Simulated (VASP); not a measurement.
# Cd26SbTe27 (a cell with a defect) in VASP: single point with PBE

Aim: the single point of Cd26SbTe27 (a cell with a defect) with PBE.

All numbers are computed with VASP 6.6.1; they aren't measurements. Logs are shortened: lines on timing, memory, paths and dates and some standing lists are left out, and cuts for length are marked.

## 1. The cell of the first run

The cell holds a defect, 54 atoms: a = 13.598 Å, b = 13.598 Å, c = 13.598 Å, α = 60.00°, β = 60.00°, γ = 60.00°.

## 2. Single point, PBE

The input, INCAR:

```
ALGO     = Normal         # electronic algorithm
EDIFF    = 1E-6           # SCF threshold, eV
ENCUT    = 520            # plane-wave cutoff, eV
GGA      = PE             # functional
ISIF     = 2              # what is computed and relaxed
ISMEAR   = -1             # smearing method
LASPH    = True           # aspherical terms in the spheres
LCHARG   = False          # write CHGCAR
LREAL    = Auto         
LUSENCCL = False        
LWAVE    = False          # write WAVECAR
NBANDS   = 272            # bands
NELECT   = 478.0        
NELM     = 60             # most SCF steps
PREC     = Accurate       # precision mode
SIGMA    = 0.01           # smearing width, eV
```

The input, KPOINTS:

```
k-points
0
Gamma
  2 2 2
```

The input, POSCAR:

```
Cd26SbTe27
1.0
    0.0000000000      9.6150000000      9.6150000000
    9.6150000000      0.0000000000      9.6150000000
    9.6150000000      9.6150000000      0.0000000000
Sb Cd Te
1 26 27
Direct
    0.0000000000      0.0000000000      0.0000000000
   -0.0023164335     -0.0023164335      0.3398974450
   -0.0023164335     -0.0023164335      0.6647354220
   -0.0023164335      0.3398974450     -0.0023164335
   -0.0014720774      0.3338240258      0.3338240258
   -0.0023164335      0.3398974450      0.6647354220
   -0.0023164335      0.6647354220     -0.0023164335
   -0.0023164335      0.6647354220      0.3398974450
   -0.0005896932      0.6668632311      0.6668632311
    0.3398974450     -0.0023164335     -0.0023164335
    0.3338240258     -0.0014720774      0.3338240258
    0.3398974450     -0.0023164335      0.6647354220
    0.3338240258      0.3338240258     -0.0014720774
    0.3338240258      0.3338240258      0.3338240258
    0.3341269344      0.3341269344      0.6658730656
    0.3398974450      0.6647354220     -0.0023164335
    0.3341269344      0.6658730656      0.3341269344
    0.3341269344      0.6658730656      0.6658730656
    0.6647354220     -0.0023164335     -0.0023164335
    0.6647354220     -0.0023164335      0.3398974450
    0.6668632311     -0.0005896932      0.6668632311
    0.6647354220      0.3398974450     -0.0023164335
    0.6658730656      0.3341269344      0.3341269344
    0.6658730656      0.3341269344      0.6658730656
    0.6668632311      0.6668632311     -0.0005896932
    0.6658730656      0.6658730656      0.3341269344
    0.6668632311      0.6668632311      0.6668632311
    0.0879111921      0.0879111921      0.0879111921
    0.0842503528      0.0842503528      0.4157496472
    0.0879111921      0.0879111921      0.7362664238
    0.0842503528      0.4157496472      0.0842503528
    0.0842503528      0.4157496472      0.4157496472
    0.0844920031      0.4169745497      0.7492667236
    0.0879111921      0.7362664238      0.0879111921
    0.0844920031      0.7492667236      0.4169745497
    0.0844920031      0.7492667236      0.7492667236
    0.4157496472      0.0842503528      0.0842503528
    0.4157496472      0.0842503528      0.4157496472
    0.4169745497      0.0844920031      0.7492667236
    0.4157496472      0.4157496472      0.0842503528
    0.4167458306      0.4167458306      0.4167458306
    0.4167458306      0.4167458306      0.7497625082
    0.4169745497      0.7492667236      0.0844920031
    0.4167458306      0.7497625082      0.4167458306
    0.4169745497      0.7492667236      0.7492667236
    0.7362664238      0.0879111921      0.0879111921
    0.7492667236      0.0844920031      0.4169745497
    0.7492667236      0.0844920031      0.7492667236
    0.7492667236      0.4169745497      0.0844920031
    0.7497625082      0.4167458306      0.4167458306
    0.7492667236      0.4169745497      0.7492667236
    0.7492667236      0.7492667236      0.0844920031
    0.7492667236      0.7492667236      0.4169745497
    0.7500000000      0.7500000000      0.7500000000
```

Potentials or basis: VASP PAW PBE potentials, release 64 (Sb, Cd, Te).

Started as:

```
cat potpaw_PBE.64/Sb/POTCAR potpaw_PBE.64/Cd/POTCAR potpaw_PBE.64/Te/POTCAR > POTCAR
mpirun -np 1 vasp_std > vasp.out
```

OUTCAR:

```text
EDIFF = 1E-6
   ENCUT = 520
   GGA = PE
   ISIF = 2
   ISMEAR = -1
   LASPH = True
   LREAL = Auto
   NELECT = 478.0
   NELM = 60
   PREC = Accurate

 ion  position               nearest neighbor table
   1  0.000  0.000  0.000-  30 2.93  34 2.93  46 2.93  28 2.93
   2  0.998  0.998  0.340-  35 2.76  47 2.76  29 2.77  28 2.80
   3  0.998  0.998  0.665-  36 2.76  48 2.76  29 2.77  30 2.80
   4  0.998  0.340  0.998-  33 2.76  49 2.76  31 2.77  28 2.80
   5  0.999  0.334  0.334-  50 2.76  31 2.77  29 2.77  32 2.77
   6  0.998  0.340  0.665-  51 2.76  33 2.76  32 2.77  30 2.80
[... 46 lines left out ...]
  53  0.749  0.749  0.417-   8 2.76  20 2.76  26 2.77  27 2.77
  54  0.750  0.750  0.750-  27 2.77  21 2.77  25 2.77   9 2.77

  LATTYP: Found a face centered cubic cell.
 ALAT       =    19.2300000000

  Lattice vectors:

 A1 = (   0.0000000000,   9.6150000000,   9.6150000000)
 A2 = (   9.6150000000,   0.0000000000,   9.6150000000)
 A3 = (   9.6150000000,   9.6150000000,   0.0000000000)

Analysis of symmetry for initial positions (statically):
=====================================================================
 Subroutine PRICEL returns:
 Original cell was already a primitive cell.

 Routine SETGRP: Setting up the symmetry group for a
 face centered cubic supercell.

 Subroutine GETGRP returns: Found 24 space group operations
 (whereof 24 operations were pure point group operations)
 out of a pool of 48 trial point group operations.

The static configuration has the point symmetry T_d .

Analysis of symmetry for dynamics (positions and initial velocities):
=====================================================================
 Subroutine PRICEL returns:
 Original cell was already a primitive cell.

 Routine SETGRP: Setting up the symmetry group for a
 face centered cubic supercell.

 Subroutine GETGRP returns: Found 24 space group operations
 (whereof 24 operations were pure point group operations)
 out of a pool of 48 trial point group operations.

The dynamic configuration has the point symmetry T_d .

 Subroutine INISYM returns: Found 24 space group operations
 (whereof 24 operations are pure point group operations),
 and found     1 'primitive' translations

----------------------------------------------------------------------------------------

                                     Primitive cell

  volume of cell :    1777.7794

  direct lattice vectors                    reciprocal lattice vectors
     0.000000000  9.615000000  9.615000000    -0.052002080  0.052002080  0.052002080
     9.615000000  0.000000000  9.615000000     0.052002080 -0.052002080  0.052002080
     9.615000000  9.615000000  0.000000000     0.052002080  0.052002080 -0.052002080

  length of vectors
    13.597663402 13.597663402 13.597663402     0.090070245  0.090070245  0.090070245

  position of ions in fractional coordinates (direct lattice)
     0.000000000  0.000000000  0.000000000
     0.997683567  0.997683567  0.339897445
     0.997683567  0.997683567  0.664735422
     0.997683567  0.339897445  0.997683567
     0.998527923  0.333824026  0.333824026
     0.997683567  0.339897445  0.664735422
[... 46 lines left out ...]
     0.749266724  0.749266724  0.416974550
     0.750000000  0.750000000  0.750000000

  ion indices of the primitive-cell ions
   primitive index   ion index
                 1           1
                 2           2
                 3           3
                 4           4
                 5           5
                 6           6
[... 46 lines left out ...]
                53          53
                54          54

----------------------------------------------------------------------------------------

 KPOINTS: k-points

Automatic generation of k-mesh.
 Grid dimensions read from file:
 generate k-points for:    2    2    2

 Generating k-lattice:

  Cartesian coordinates                     Fractional coordinates (reciprocal lattice)
    -0.026001040  0.026001040  0.026001040     0.500000000  0.000000000  0.000000000
     0.026001040 -0.026001040  0.026001040     0.000000000  0.500000000  0.000000000
     0.026001040  0.026001040 -0.026001040     0.000000000  0.000000000  0.500000000

  Length of vectors
     0.045035122  0.045035122  0.045035122

  Shift w.r.t. Gamma in fractional coordinates (k-lattice)
     0.000000000  0.000000000  0.000000000

 Subroutine IBZKPT returns following result:
 ===========================================

 Found      3 irreducible k-points:

 Following reciprocal coordinates:
            Coordinates               Weight
  0.000000  0.000000  0.000000      1.000000
  0.500000  0.000000  0.000000      4.000000
  0.500000  0.500000  0.000000      3.000000
   k-points           NKPTS =      3   k-points in BZ     NKDIM =      3   number of bands    NBANDS=    272
   number of dos      NEDOS =    301   number of ions     NIONS =     54
   total plane-waves  NPLWV = ******
   dimension x,y,z NGX =   108 NGY =  108 NGZ =  108
   dimension x,y,z NGXF=   216 NGYF=  216 NGZF=  216
   ions per type =               1  26  27
   NGX,Y,Z   is equivalent  to a cutoff of  13.20, 13.20, 13.20 a.u.
   NGXF,Y,Z  is equivalent  to a cutoff of  26.41, 26.41, 26.41 a.u.
 SYSTEM =  unknown system
   PREC   = accura    normal or accurate (medium, high low for compatibility)
   ISTART =      0    job   : 0-new  1-cont  2-samecut
   ICHARG =      2    charge: 1-file 2-atom 10-const
   ISPIN  =      1    spin polarized calculation?
   LNONCOLLINEAR =      F non collinear calculations
   LSORBIT =      F    spin-orbit coupling
   LASPH  =      T    aspherical Exc in radial PAW
   ENCUT  =  520.0 eV  38.22 Ry    6.18 a.u.  25.28 25.28 25.28*2*pi/ulx,y,z
   NELM   =     60;   NELMIN=  2; NELMDL= -5     # of ELM steps
   EDIFF  = 0.1E-05   stopping-criterion for ELM
   LREAL  =      T    real-space projection
   EDIFFG = 0.1E-04   stopping-criterion for IOM
   NSW    =      0    number of steps for IOM
   IBRION =     -1    ionic relax: 0-MD 1-quasi-New 2-CG
   NFREE  =      0    steps in history (QN), initial steepest desc. (CG)
   ISIF   =      2    stress and relaxation
   ISYM   =      2    0-nonsym 1-usesym 2-fastsym
   POTIM  = 0.5000    time-step for ionic-motion
   TEBEG  =    0.0;   TEEND  =   0.0 temperature during run
   PSTRESS=    0.0 pullay stress
   NELECT =     478.0000    total number of electrons
   NUPDOWN=      -1.0000    fix difference up-down
   EMIN   =  10.00;   EMAX   =-10.00  energy-range for DOS
   EFERMI =   0.00;   METHOD = LEGACY
   ISMEAR =    -1;   SIGMA  =   0.01  broadening in eV -4-tet -1-fermi 0-gaus
   EFERMI_NEDOS =   21; number of points for ismear=-14 and -15
   IALGO  =     38    algorithm
   IMIX   =      4    mixing-type and parameters
     AMIX     =   0.40;   BMIX     =  1.00
     AMIX_MAG =   1.60;   BMIX_MAG =  1.00
  volume/ion in A,a.u.               =      32.92       222.17
  Fermi-wavevector in a.u.,A,eV,Ry     =   1.056635  1.996750 15.190588  1.116477
  Thomas-Fermi vector in A             =   2.191878
   LORBIT       =      0    0 simple, 1 ext, 2 COOP (PROOUT), +10 PAW based schemes
   GGA     = PE    functional components
   LHFCALC =     F    Hartree Fock is set to
   AEXX    =    0.0000 exact exchange contribution
   IVDW    =     0    specifies the selected vdW correction
   LEPSILON=     F    determine dielectric tensor
   LRPA    =     F    only Hartree local field effects (RPA)
 non-spin polarized calculation
  energy-cutoff  :      520.00
  volume of cell :     1777.78
 maximum number of plane-waves:     47960
 NGX is ok and might be reduce to   108

 number of electron     478.0000021 magnetization

 Free energy of the ion-electron system (eV)
  ---------------------------------------------------
  ext. energy  EPLUGINS =         0.00000000
  ---------------------------------------------------
  free energy    TOTEN  =      -132.25042233 eV

  energy without entropy =     -132.25042233  energy(sigma->0) =     -132.25042233

 E-fermi :   3.2317     XC(G=0):  -8.7231

 val. band max:        2.9599493186   @ k =   0.5000   0.5000   0.0000
 cond. band min:       3.7715082010   @ k =   0.0000   0.0000   0.0000
 fundamental gap:      0.8115588824
 Fermi energy:         3.2316720793

 k-point     1 :       0.0000    0.0000    0.0000
  band No.  band energies     occupation
      1      -8.9289      2.00000
      2      -8.5092      2.00000
      3      -8.3232      2.00000
      4      -8.3232      2.00000
      5      -8.3232      2.00000
      6      -8.2778      2.00000
[... 243 lines left out ...]
    250       4.9673      0.00000
    251       5.1594      0.00000

 k-point     2 :       0.5000    0.0000    0.0000
  band No.  band energies     occupation
      1      -8.9149      2.00000
      2      -8.5025      2.00000
      3      -8.4136      2.00000
      4      -8.3249      2.00000
      5      -8.3249      2.00000
      6      -8.2822      2.00000
[... 243 lines left out ...]
    250       5.6176      0.00000
    251       5.6340      0.00000

 k-point     3 :       0.5000    0.5000    0.0000
  band No.  band energies     occupation
      1      -8.9105      2.00000
      2      -8.4743      2.00000
      3      -8.4092      2.00000
      4      -8.3752      2.00000
      5      -8.3752      2.00000
      6      -8.3558      2.00000
[... 243 lines left out ...]
    250       5.5752      0.00000
    251       5.6001      0.00000
 [bands above 251 left out]

------------------------ aborting loop because EDIFF is reached ----------------------------------------

  FORCE on cell =-STRESS in cart. coord.  units (eV):
  Direction    XX          YY          ZZ          XY          YZ          ZX
  --------------------------------------------------------------------------------------
  -------------------------------------------------------------------------------------
  Total       44.9635627     44.9635627     44.9635627     -0.0000000      0.0000000      0.0000000
  in kB       40.5222392     40.5222392     40.5222392     -0.0000000      0.0000000      0.0000000
  external PRESSURE =      40.5222392 kB  Pullay stress =       0.0000000 kB

 VOLUME and BASIS-vectors are now :
 -----------------------------------------------------------------------------
  energy-cutoff  :      520.00
  volume of cell :     1777.78
      direct lattice vectors                 reciprocal lattice vectors
     0.000000000  9.615000000  9.615000000    -0.052002080  0.052002080  0.052002080
     9.615000000  0.000000000  9.615000000     0.052002080 -0.052002080  0.052002080
     9.615000000  9.615000000  0.000000000     0.052002080  0.052002080 -0.052002080

 POSITION                                       TOTAL-FORCE (eV/Angst)
 -----------------------------------------------------------------------------------
      0.00000      0.00000      0.00000        -0.000000     -0.000000      0.000000
     12.86084     12.86084     19.18545        -0.000509     -0.000509     -0.001896
     15.98416     15.98416     19.18545         0.000509      0.000509     -0.001896
     12.86084     19.18545     12.86084        -0.000509     -0.001896     -0.000509
      6.41944     12.81056     12.81056         0.001474     -0.001474     -0.001474
      9.65955     15.98416     12.86084         0.001896      0.000509     -0.000509
[... 46 lines left out ...]
     11.21341     11.21341     14.40840        -0.004971     -0.004971     -0.008842
     14.42250     14.42250     14.42250        -0.000000     -0.000000      0.000000
 -----------------------------------------------------------------------------------
    total drift:                               -0.000010     -0.000010     -0.000010

  FREE ENERGIE OF THE ION-ELECTRON SYSTEM (eV)
  ---------------------------------------------------
  free  energy   TOTEN  =      -132.2504223337 eV

  energy  without entropy=     -132.2504223337  energy(sigma->0) =     -132.25042233
```

Run time: 3.5 min. Hardware: 1 × NVIDIA H100 80GB with 1 thread of AMD EPYC 7R13 (Zen 3), shared host; peak memory 2.9 GiB.

Results:

```yaml
Free_energy: -132.2504 eV
Largest_force: 0.015 eV/Å
```

Forces in eV/Å, atoms in the order of the input:
```
Sb   0.000  0.000  0.000
Cd  -0.001 -0.001 -0.002
Cd   0.001  0.001 -0.002
Cd  -0.001 -0.002 -0.001
Cd   0.001 -0.001 -0.001
Cd   0.002  0.001 -0.001
Cd   0.001 -0.002  0.001
Cd   0.002 -0.001  0.001
Cd   0.003 -0.003 -0.003
Cd  -0.002 -0.001 -0.001
Cd  -0.001  0.001 -0.001
Cd   0.001  0.002 -0.001
Cd  -0.001 -0.001  0.001
Cd   0.001  0.001  0.001
Cd   0.000  0.000  0.003
Cd   0.001 -0.001  0.002
Cd   0.000  0.003  0.000
Cd  -0.003  0.000  0.000
Cd  -0.002  0.001  0.001
Cd  -0.001  0.002  0.001
Cd  -0.003  0.003 -0.003
Cd  -0.001  0.001  0.002
Cd   0.003  0.000  0.000
Cd   0.000 -0.003  0.000
Cd  -0.003 -0.003  0.003
Cd   0.000  0.000 -0.003
Cd   0.003  0.003  0.003
Te  -0.001 -0.001 -0.001
Te   0.000  0.000  0.007
Te   0.001  0.001 -0.001
Te   0.000  0.007  0.000
Te  -0.007  0.000  0.000
Te  -0.005  0.005  0.009
Te   0.001 -0.001  0.001
Te  -0.005  0.009  0.005
Te  -0.009  0.005  0.005
Te   0.007  0.000  0.000
Te   0.000 -0.007  0.000
Te   0.005 -0.005  0.009
Te   0.000  0.000 -0.007
Te   0.009  0.009  0.009
Te  -0.009 -0.009  0.009
Te   0.005  0.009 -0.005
Te  -0.009  0.009 -0.009
Te  -0.009 -0.005 -0.005
Te  -0.001  0.001  0.001
Te   0.009 -0.005  0.005
Te   0.005 -0.009  0.005
Te   0.009  0.005 -0.005
Te   0.009 -0.009 -0.009
Te  -0.005 -0.009 -0.005
Te   0.005  0.005 -0.009
Te  -0.005 -0.005 -0.009
Te   0.000  0.000  0.000
```

Levels at points of the mesh, in eV from the Fermi level:
```
           k point  band 235  band 236  band 237  band 238  band 239  band 240  band 241  band 242  band 243  band 244
(0.00, 0.00, 0.00)     -1.09     -0.94     -0.49     -0.49     -0.49      0.54      0.98      0.98      0.98      1.50
(0.50, 0.00, 0.00)     -0.77     -0.77     -0.70     -0.70     -0.45      1.19      1.29      1.29      1.43      1.48
(0.50, 0.50, 0.00)     -0.87     -0.87     -0.86     -0.82     -0.27      0.99      1.54      1.54      2.12      2.15
```

Caveat: the cell carries a net charge on a neutralising background, which shifts energy and pressure; the cell is charged against a uniform background, so pressure and absolute levels hang on convention; spin-orbit coupling is left out, which moves the levels of the heavy elements.
